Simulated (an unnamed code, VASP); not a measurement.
## Co5Si6Ru in VASP and in the unnamed code

The input INCAR:

```
  PREC = Accurate
  ENCUT = 520
  EDIFF = 1E-6
  ISMEAR = 0
  SIGMA = 0.1
  LREAL = F
  LASPH = T
  NELM = 150
  ALGO = Normal
  ISIF = 2
  LWAVE = F
  LCHARG = F
  ISPIN = 2
  MAGMOM = 0.57 0.57 0.6 0.67 0.6 0 0 0 0 0 0 0.22
  LORBIT = 11
  LMAXMIX = 4
  GGA = PE
  NBANDS = 58
  KPAR = 4
```

Contents of KPOINTS:

```
Automatic mesh
0
Gamma
  10 10 6
```

Contents of POSCAR:

```
Co5Si6Ru
1.0
    4.0016508289      0.0000000000      0.0000000000
    0.0000000000      4.0016508289      0.0000000000
    0.0000000000      0.0000000000      8.3707083378
Co Si Ru
5 6 1
Direct
    0.0000000000      0.0000000000      0.8366747478
    0.0000000000      0.0000000000      0.1633252522
    0.5000000000      0.5000000000      0.8378220273
    0.5000000000      0.5000000000      0.5000000000
    0.5000000000      0.5000000000      0.1621779727
    0.5000000000      0.0000000000      0.6760544509
    0.5000000000      0.0000000000      0.3239455491
    0.5000000000      0.0000000000      0.0000000000
    0.0000000000      0.5000000000      0.6760544509
    0.0000000000      0.5000000000      0.3239455491
    0.0000000000      0.5000000000      0.0000000000
    0.0000000000      0.0000000000      0.5000000000
```

Input for the unnamed code:

```yaml
crystal:
  lattice:
    - [4.0016508289, 0.0, 0.0]
    - [0.0, 4.0016508289, 0.0]
    - [0.0, 0.0, 8.3707083378]
  atoms:
    - { symbol: Co, position: [0.0, 0.0, 0.8366747478], spin: 0.57 }
    - { symbol: Co, position: [0.0, 0.0, 0.1633252522], spin: 0.57 }
    - { symbol: Co, position: [0.5, 0.5, 0.8378220273], spin: 0.6 }
    - { symbol: Co, position: [0.5, 0.5, 0.5], spin: 0.67 }
    - { symbol: Co, position: [0.5, 0.5, 0.1621779727], spin: 0.6 }
    - { symbol: Si, position: [0.5, 0.0, 0.6760544509] }
    - { symbol: Si, position: [0.5, 0.0, 0.3239455491] }
    - { symbol: Si, position: [0.5, 0.0, 0.0] }
    - { symbol: Si, position: [0.0, 0.5, 0.6760544509] }
    - { symbol: Si, position: [0.0, 0.5, 0.3239455491] }
    - { symbol: Si, position: [0.0, 0.5, 0.0] }
    - { symbol: Ru, position: [0.0, 0.0, 0.5], spin: 0.22 }
basis:
  ecutwfc: 420
kpoints:
  mp_grid: { grid: [10, 10, 6] }
  band_path:
    path:
      - [[0.0, 0.0, 0.0], [0.0, 0.5, 0.0], [0.5, 0.5, 0.0], [0.0, 0.0, 0.0], [0.0, 0.0, 0.5], [0.0, 0.5, 0.5], [0.5, 0.5, 0.5], [0.0, 0.0, 0.5]]
      - [[0.0, 0.5, 0.0], [0.0, 0.5, 0.5]]
      - [[0.5, 0.5, 0.0], [0.5, 0.5, 0.5]]
    npoints: 10
hamiltonian:
  xc: pbe
scf:
  occupations: { method: gaussian, width: 0.1 }
  n_extra_bands: 30
output:
  forces: true
  stress: true
  eigenvalues: true
  populations: true
  dos: { projected: true, de: 0.02, nscf_kmesh: { grid: [12, 12, 8] } }
  bader: false
  write_density: true
  write_potential: true
  elf: true
  volumetric_format: npy
magnetization:
  spin_polarized: true
checkpoint:
  read: start.run
  write: ck
  compress: false
  write_wavefunctions: false
  write_every: 100000
```

Alike in both runs: task single point; functional PBE; k mesh 10 × 10 × 6; occupations gaussian, width 0.1 eV; collinear spin.

|  | VASP | unnamed code |
| --- | --- | --- |
| version | VASP 6.6.1 | unnamed code |
| potentials or method | VASP PAW PBE potentials, release 64 (Co, Si, Ru_pv) | scalar-relativistic, plane waves, PAW |
| plane-wave cutoff (eV) | 520 | 420 |
| valence electrons in the cell | 83 | 125 |

|  | VASP | unnamed code | unnamed code less VASP |
| --- | --- | --- | --- |
| gap on the k mesh at the Fermi level (eV) | none | none | - |
| pressure (GPa) | 0.0 | 0.0 | +0.06 |
| traceless stress, the component that is largest in VASP (GPa) | -0.07 | 0.00 | +0.073 |
| rms of the force components (eV/Å) | 0.011 | 0.001 | -0.0101 |
| net moment per atom (μB) | 0.23 | 0.24 | +0.011 |
| size of the moment on the site where the two differ most (μB) | 0.49 | 0.52 | +0.034 |

Site moments also hang on the region over which each program counts them. Atom by atom the forces differ by 0.011 eV/Å (rms over components). A gap of «none» marks a metal or a gap that the smearing closes. VASP's potentials hold 83 valence electrons a cell and the unnamed code's 125, so a difference there can come from the potentials and not from the codes. The unnamed code's warnings: stability check not made.

How long it took:

|  | VASP | unnamed code |
| --- | --- | --- |
| wall time | not given | 109 s |
| run on | 4 cores (one MPI rank each) | 4 threads |
| processor | Intel Xeon Platinum 8488C (Sapphire Rapids) | Intel Xeon at 2.7 GHz |
| launch command | `mpirun -np 4 vasp_std > vasp.out` | `dft run input.yaml --threads 4 --pin off --max-ram 8192MiB --backend cpu --events-out ev --progress --plain --runs-dir out` |

Each time is that of a single run on a host shared with other jobs, which can slow it. A time includes anything else that the run computed. The unnamed code was a development build.
